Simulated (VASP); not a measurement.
A run of VASP 6.6.1 is set up as follows.

POSCAR

```
Sc
1.0
    5.1601210270      0.0000000000      0.0000000000
   -2.5800605135      4.4687958960      0.0000000000
    0.0000000000      0.0000000000      4.6248092858
Sc
4
Direct
    0.0000000000      0.0000000000      0.2500000000
    0.0000000000      0.0000000000      0.7500000000
    0.3333333333      0.6666666667      0.7500000000
    0.6666666667      0.3333333333      0.2500000000
```

File INCAR.step1:

```
PREC = Accurate ; ENCUT = 600
ISMEAR = 0 ; SIGMA = 0.1
LREAL = F ; LASPH = T
NELM = 80 ; GGA = PE
ALGO = Normal ; EDIFF = 1E-4
LWAVE = T ; LCHARG = F
```

INCAR.step2

```
PREC = Accurate ; ENCUT = 600
EDIFF = 1E-6 ; ISMEAR = 0
SIGMA = 0.1 ; LREAL = F
LASPH = T ; NELM = 80
ALGO = Normal ; ISIF = 3
LWAVE = F ; LCHARG = F
METAGGA = R2SCAN ; LMIXTAU = T
IBRION = 2 ; NSW = 90
EDIFFG = -0.04 ; ISTART = 1
```

KPOINTS

```
Automatic mesh
0
Gamma
  6 6 4
```

Potentials or basis: VASP PAW PBE potentials, release 64 (Sc_sv).

Run with:

```console
$ cat potpaw_PBE.64/Sc_sv/POTCAR > POTCAR
$ cp INCAR.step1 INCAR
$ mpirun -np 1 vasp_std > vasp.out
$ cp INCAR.step2 INCAR
$ mpirun -np 1 vasp_std > vasp.out
```

(1) Estimate the band gap on the k mesh.

(2) Estimate the relaxed cell.

(3) Predict the space group after relaxing (to 0.1 Å).

(4) Estimate the relaxed volume.

Results:

(1) zero (filled and empty bands touch).

(2) a = 5.096 Å, b = 5.096 Å, c = 4.853 Å, α = 90.00°, β = 90.00°, γ = 120.00°.

(3) P6_3/mmc (No. 194).

(4) 27.28 Å³/atom.

Caveat: the PAW data sets were made with another functional, which shifts forces and pressure a little.

Time and hardware: the r2SCAN cell relaxation behind this (4 atoms in its input) took 21 min on one MPI rank of AMD EPYC 7R43 (Zen 3). The host was shared, so the time is rough.
